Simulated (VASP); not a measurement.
# Fe (Im-3m) in VASP: single point with PBE

Aim: the single point of Fe with PBE.

Everything below comes from runs of VASP 6.6.1. Logs are shortened: lines on timing, memory, paths and dates and some standing lists are left out, and cuts for length are marked.

### Step 1. The cell of the first run

Symmetry: Im-3m, No. 229, cubic system. Conventional cell: a = 2.823 Å, b = 2.823 Å, c = 2.823 Å, α = 90.00°, β = 90.00°, γ = 90.00°. Within 3.2 Å of Fe (site symmetry m-3m) lie 14 Fe at 2.44 to 2.82 Å.

### Step 2. Single point, PBE, collinear spin, ferromagnetic start (11.25 Å³/atom)

Contents of INCAR:

```
SYSTEM = Fe
ALGO     = Normal         ! electronic algorithm
EDIFF    = 1E-6           ! SCF threshold, eV
ENCUT    = 600            ! plane-wave cutoff, eV
GGA      = PE             ! functional
GGA_COMPAT= .False.      
ISIF     = 2              ! what is computed and relaxed
ISMEAR   = 0              ! smearing method
ISPIN    = 2              ! spin polarisation
LASPH    = .True.         ! aspherical terms in the spheres
LCHARG   = .True.         ! write CHGCAR
LELF     = .True.         ! ELF
LMAXMIX  = 4              ! l up to which the mixer works
LORBIT   = 11             ! projections on sites
LREAL    = .False.        ! projectors in reciprocal space
LVHAR    = .True.       
LWAVE    = .False.        ! write WAVECAR
MAGMOM   = 2.55           ! initial moments
NBANDS   = 14             ! bands
NELM     = 200            ! most SCF steps
PREC     = Accurate       ! precision mode
SIGMA    = 0.05           ! smearing width, eV
```

Contents of KPOINTS:

```
k-points
0
Gamma
  22 22 22
  0 0 0
```

Contents of POSCAR:

```
Fe
1.0
   -1.4115332170      1.4115332170      1.4115332170
    1.4115332170     -1.4115332170      1.4115332170
    1.4115332170      1.4115332170     -1.4115332170
Fe
1
Direct
    0.0000000000      0.0000000000      0.0000000000
```

Potentials or basis: VASP PAW PBE potentials, release 64 (Fe).

Command:

```sh
$ cat potpaw_PBE.64/Fe/POTCAR > POTCAR
$ mpirun -np 1 vasp_std > vasp.out
```

OUTCAR:

```text
SYSTEM = Fe
   EDIFF = 1E-6
   ENCUT = 600
   GGA = PE
   ISIF = 2
   ISMEAR = 0
   ISPIN = 2
   LASPH = .True.
   LORBIT = 11
   LREAL = .False.
   NELM = 200
   PREC = Accurate

 ion  position               nearest neighbor table
   1  0.000  0.000  0.000-

  LATTYP: Found a body centered cubic cell.
 ALAT       =     2.8230664340

  Lattice vectors:

 A1 = (  -1.4115332170,   1.4115332170,   1.4115332170)
 A2 = (   1.4115332170,  -1.4115332170,   1.4115332170)
 A3 = (   1.4115332170,   1.4115332170,  -1.4115332170)

Analysis of symmetry for initial positions (statically):
=====================================================================
 Subroutine PRICEL returns:
 Original cell was already a primitive cell.

 Routine SETGRP: Setting up the symmetry group for a
 body centered cubic supercell.

 Subroutine GETGRP returns: Found 48 space group operations
 (whereof 48 operations were pure point group operations)
 out of a pool of 48 trial point group operations.

The static configuration has the point symmetry O_h .

Analysis of symmetry for dynamics (positions and initial velocities):
=====================================================================
 Subroutine PRICEL returns:
 Original cell was already a primitive cell.

 Routine SETGRP: Setting up the symmetry group for a
 body centered cubic supercell.

 Subroutine GETGRP returns: Found 48 space group operations
 (whereof 48 operations were pure point group operations)
 out of a pool of 48 trial point group operations.

The dynamic configuration has the point symmetry O_h .

Analysis of structural, dynamic, and magnetic symmetry:
=====================================================================
 Subroutine PRICEL returns:
 Original cell was already a primitive cell.

 Routine SETGRP: Setting up the symmetry group for a
 body centered cubic supercell.

 Subroutine GETGRP returns: Found 48 space group operations
 (whereof 48 operations were pure point group operations)
 out of a pool of 48 trial point group operations.

The overall configuration has the point symmetry O_h .

 Subroutine INISYM returns: Found 48 space group operations
 (whereof 48 operations are pure point group operations),
 and found     1 'primitive' translations

----------------------------------------------------------------------------------------

                                     Primitive cell

  volume of cell :      11.2495

  direct lattice vectors                    reciprocal lattice vectors
    -1.411533217  1.411533217  1.411533217     0.000000000  0.354224749  0.354224749
     1.411533217 -1.411533217  1.411533217     0.354224749  0.000000000  0.354224749
     1.411533217  1.411533217 -1.411533217     0.354224749  0.354224749  0.000000000

  length of vectors
     2.444847248  2.444847248  2.444847248     0.500949445  0.500949445  0.500949445

  position of ions in fractional coordinates (direct lattice)
     0.000000000  0.000000000  0.000000000

  ion indices of the primitive-cell ions
   primitive index   ion index
                 1           1

----------------------------------------------------------------------------------------

 KPOINTS: k-points

Automatic generation of k-mesh.
 Grid dimensions read from file:
 generate k-points for:   22   22   22

 Generating k-lattice:

  Cartesian coordinates                     Fractional coordinates (reciprocal lattice)
     0.000000000  0.016101125  0.016101125     0.045454545  0.000000000  0.000000000
     0.016101125  0.000000000  0.016101125     0.000000000  0.045454545  0.000000000
     0.016101125  0.016101125  0.000000000     0.000000000  0.000000000  0.045454545

  Length of vectors
     0.022770429  0.022770429  0.022770429

  Shift w.r.t. Gamma in fractional coordinates (k-lattice)
     0.000000000  0.000000000  0.000000000

 Subroutine IBZKPT returns following result:
 ===========================================

 Found    328 irreducible k-points:

 Following reciprocal coordinates:
            Coordinates               Weight
  0.000000  0.000000  0.000000      1.000000
  0.045455  0.000000  0.000000     12.000000
  0.090909  0.000000  0.000000     12.000000
  0.136364  0.000000  0.000000     12.000000
  0.181818  0.000000  0.000000     12.000000
  0.227273  0.000000  0.000000     12.000000
[... 16 lines left out ...]
  0.090909  0.090909  0.000000     24.000000
  0.136364  0.090909  0.000000     48.000000
 [... further k-points ...]
   k-points           NKPTS =    328   k-points in BZ     NKDIM =    328   number of bands    NBANDS=     14
   number of dos      NEDOS =    301   number of ions     NIONS =      1
   total plane-waves  NPLWV =   8000
   dimension x,y,z NGX =    20 NGY =   20 NGZ =   20
   dimension x,y,z NGXF=    40 NGYF=   40 NGZF=   40
   ions per type =               1
   NGX,Y,Z   is equivalent  to a cutoff of  13.60, 13.60, 13.60 a.u.
   NGXF,Y,Z  is equivalent  to a cutoff of  27.20, 27.20, 27.20 a.u.
 SYSTEM =  Fe
   PREC   = accura    normal or accurate (medium, high low for compatibility)
   ISTART =      0    job   : 0-new  1-cont  2-samecut
   ICHARG =      2    charge: 1-file 2-atom 10-const
   ISPIN  =      2    spin polarized calculation?
   LNONCOLLINEAR =      F non collinear calculations
   LSORBIT =      F    spin-orbit coupling
   LASPH  =      T    aspherical Exc in radial PAW
   ENCUT  =  600.0 eV  44.10 Ry    6.64 a.u.   4.88  4.88  4.88*2*pi/ulx,y,z
   NELM   =    200;   NELMIN=  2; NELMDL= -5     # of ELM steps
   EDIFF  = 0.1E-05   stopping-criterion for ELM
   LREAL  =      F    real-space projection
   EDIFFG = 0.1E-04   stopping-criterion for IOM
   NSW    =      0    number of steps for IOM
   IBRION =     -1    ionic relax: 0-MD 1-quasi-New 2-CG
   NFREE  =      0    steps in history (QN), initial steepest desc. (CG)
   ISIF   =      2    stress and relaxation
   ISYM   =      2    0-nonsym 1-usesym 2-fastsym
   POTIM  = 0.5000    time-step for ionic-motion
   TEBEG  =    0.0;   TEEND  =   0.0 temperature during run
   PSTRESS=    0.0 pullay stress
   NELECT =       8.0000    total number of electrons
   NUPDOWN=      -1.0000    fix difference up-down
   EMIN   =  10.00;   EMAX   =-10.00  energy-range for DOS
   EFERMI =   0.00;   METHOD = LEGACY
   ISMEAR =     0;   SIGMA  =   0.05  broadening in eV -4-tet -1-fermi 0-gaus
   EFERMI_NEDOS =   21; number of points for ismear=-14 and -15
   IALGO  =     38    algorithm
   IMIX   =      4    mixing-type and parameters
     AMIX     =   0.40;   BMIX     =  1.00
     AMIX_MAG =   1.60;   BMIX_MAG =  1.00
  volume/ion in A,a.u.               =      11.25        75.92
  Fermi-wavevector in a.u.,A,eV,Ry     =   1.461259  2.761378 29.052201  2.135276
  Thomas-Fermi vector in A             =   2.577611
   LORBIT       =     11    0 simple, 1 ext, 2 COOP (PROOUT), +10 PAW based schemes
   GGA     = PE    functional components
   LHFCALC =     F    Hartree Fock is set to
   AEXX    =    0.0000 exact exchange contribution
   IVDW    =     0    specifies the selected vdW correction
   LEPSILON=     F    determine dielectric tensor
   LRPA    =     F    only Hartree local field effects (RPA)
 spin polarized calculation
 Gauss-broadening in eV      SIGMA  =   0.05
  energy-cutoff  :      600.00
  volume of cell :       11.25
 maximum number of plane-waves:       386
   NGX =  9   NGY =  9   NGZ =  9

 number of electron       8.0000006 magnetization       2.1664382

 Free energy of the ion-electron system (eV)
  ---------------------------------------------------
  ext. energy  EPLUGINS =         0.00000000
  ---------------------------------------------------
  free energy    TOTEN  =        -8.24250315 eV

  energy without entropy =       -8.24150301  energy(sigma->0) =       -8.24200308

 E-fermi :   5.9138     XC(G=0): -13.1736

 val. band max:        5.9135522519   @ k =  -0.4545  -0.4545   0.0455
 cond. band min:       5.9193596187   @ k =  -0.4545   0.4545   0.4545
 fundamental gap:      0.0058073668
 Fermi energy:         5.9138172376

 spin component 1

 k-point     1 :       0.0000    0.0000    0.0000
  band No.  band energies     occupation
      1      -2.5686      1.00000
      2       3.6092      1.00000
      3       3.6092      1.00000
      4       3.6092      1.00000
      5       4.8313      1.00000
      6       4.8313      1.00000
      7      31.0401      0.00000
      8      31.0401      0.00000
      9      31.0401      0.00000
     10      36.1843      0.00000
     11      36.1843      0.00000
     12      38.5496      0.00000
     13      38.5496      0.00000
     14      38.5496      0.00000

 k-point     2 :       0.0455    0.0000    0.0000
  band No.  band energies     occupation
      1      -2.4820      1.00000
      2       3.5853      1.00000
      3       3.6078      1.00000
      4       3.6561      1.00000
      5       4.8069      1.00000
      6       4.8332      1.00000
      7      30.4486      0.00000
      8      30.9194      0.00000
      9      30.9791      0.00000
     10      35.7725      0.00000
     11      36.4897      0.00000
     12      37.0708      0.00000
     13      37.2854      0.00000
     14      38.7796      0.00000
[... 343 lines left out ...]
      1      -1.5691      1.00000
      2       3.3993      1.00000
      3       3.4632      1.00000
      4       4.1822      1.00000
      5       4.6184      1.00000
      6       4.8824      1.00000
      7      26.7971      0.00000
      8      27.9875      0.00000
      9      31.3591      0.00000
     10      32.2463      0.00000
     11      34.9350      0.00000
     12      36.5707      0.00000
     13      39.4612      0.00000
     14      39.4965      0.00000

 k-point    24 :       0.1364    0.0909    0.0000
  band No.  band energies     occupation
      1      -1.0309      1.00000
      2       3.2770      1.00000
      3       3.3761      1.00000
      4       4.4970      1.00000
      5       4.5726      1.00000
      6       4.9196      1.00000
      7      25.0648      0.00000
      8      26.7780      0.00000
      9      30.7947      0.00000
     10      31.4304      0.00000
     11      35.0891      0.00000
     12      36.4870      0.00000
     13      40.4572      0.00000
     14      40.5943      0.00000

 [... further k-points ...]

 spin component 2

 k-point     1 :       0.0000    0.0000    0.0000
  band No.  band energies     occupation
      1      -2.3947      1.00000
      2       5.4847      1.00000
      3       5.4849      1.00000
      4       5.4849      1.00000
      5       7.5702      0.00000
      6       7.5704      0.00000
      7      30.8014      0.00000
      8      30.8014      0.00000
      9      30.8014      0.00000
     10      36.3977      0.00000
     11      36.3977      0.00000
     12      39.1992      0.00000
     13      39.1992      0.00000
     14      39.1992      0.00000

 k-point     2 :       0.0455    0.0000    0.0000
  band No.  band energies     occupation
      1      -2.3077      1.00000
      2       5.4560      1.00000
      3       5.4802      1.00000
      4       5.5356      1.00000
      5       7.5382      0.00000
      6       7.5723      0.00000
      7      30.3056      0.00000
      8      30.7073      0.00000
      9      30.7727      0.00000
     10      36.0681      0.00000
     11      36.7441      0.00000
     12      37.9076      0.00000
     13      38.0484      0.00000
     14      39.4020      0.00000
[... 343 lines left out ...]
      1      -1.3843      1.00000
      2       5.2266      1.00000
      3       5.3036      1.00000
      4       6.1004      0.00000
      5       7.2704      0.00000
      6       7.6246      0.00000
      7      27.0529      0.00000
      8      28.2273      0.00000
      9      31.2397      0.00000
     10      33.0144      0.00000
     11      35.2618      0.00000
     12      37.2146      0.00000
     13      39.6691      0.00000
     14      40.0832      0.00000

 k-point    24 :       0.1364    0.0909    0.0000
  band No.  band energies     occupation
      1      -0.8304      1.00000
      2       5.0792      1.00000
      3       5.1978      1.00000
      4       6.4362      0.00000
      5       7.1783      0.00000
      6       7.6649      0.00000
      7      25.4725      0.00000
      8      27.1019      0.00000
      9      31.2152      0.00000
     10      31.6897      0.00000
     11      35.4190      0.00000
     12      37.0627      0.00000
     13      40.8369      0.00000
     14      41.0034      0.00000

 [... further k-points ...]

------------------------ aborting loop because EDIFF is reached ----------------------------------------

  FORCE on cell =-STRESS in cart. coord.  units (eV):
  Direction    XX          YY          ZZ          XY          YZ          ZX
  --------------------------------------------------------------------------------------
  -------------------------------------------------------------------------------------
  Total        0.0884781      0.0884781      0.0884781     -0.0000000      0.0000000      0.0000000
  in kB       12.6012339     12.6012339     12.6012339     -0.0000000      0.0000000      0.0000000
  external PRESSURE =      12.6012339 kB  Pullay stress =       0.0000000 kB

 VOLUME and BASIS-vectors are now :
 -----------------------------------------------------------------------------
  energy-cutoff  :      600.00
  volume of cell :       11.25
      direct lattice vectors                 reciprocal lattice vectors
    -1.411533217  1.411533217  1.411533217     0.000000000  0.354224749  0.354224749
     1.411533217 -1.411533217  1.411533217     0.354224749  0.000000000  0.354224749
     1.411533217  1.411533217 -1.411533217     0.354224749  0.354224749  0.000000000

 POSITION                                       TOTAL-FORCE (eV/Angst)
 -----------------------------------------------------------------------------------
      0.00000      0.00000      0.00000        -0.000000      0.000000     -0.000000
 -----------------------------------------------------------------------------------
    total drift:                                0.000000     -0.000000      0.000000

  FREE ENERGIE OF THE ION-ELECTRON SYSTEM (eV)
  ---------------------------------------------------
  free  energy   TOTEN  =        -8.2425031502 eV

  energy  without entropy=       -8.2415030131  energy(sigma->0) =       -8.24200308

 total charge

# of ion       s       p       d       tot
------------------------------------------
    1        0.492   0.550   6.247   7.289

 magnetization (x)

# of ion       s       p       d       tot
------------------------------------------
    1       -0.012  -0.054   2.227   2.161
```

Wall time 2.5 min (1 thread of Intel Xeon 8481C, shared host); peak memory 0.21 GiB.

What came out:

```
Free energy                                           : -8.2425 eV
Pressure                                              : 1.3 GPa
Net moment                                            : 2.17 μB per cell
Site moments                                          : Fe +2.16 μB
Valence electrons inside the program's atomic spheres : Fe 7.29
```

Levels at points of the mesh, in eV from the Fermi level:
Spin up:
```
           k point  band 3  band 4  band 5  band 6  band 7  band 8
(0.00, 0.00, 0.00)   -2.30   -2.30   -1.08   -1.08   25.13   25.13
(0.50, 0.00, 0.00)   -1.01   -0.89    0.43    0.53    7.46   18.46
(0.50, 0.50, 0.50)    0.15    0.15    0.15   10.02   10.02   10.02
```
Spin down:
```tsv
k point	band 1	band 2	band 3	band 4	band 5	band 6	band 7	band 8
(0.00, 0.00, 0.00)	-8.31	-0.43	-0.43	-0.43	1.66	1.66	24.89	24.89
(0.50, 0.00, 0.00)	-3.70	-1.73	0.64	1.51	1.92	2.60	8.81	18.52
(0.50, 0.50, 0.50)	-3.08	-3.08	2.30	2.30	2.30	10.29	10.29	10.29
```
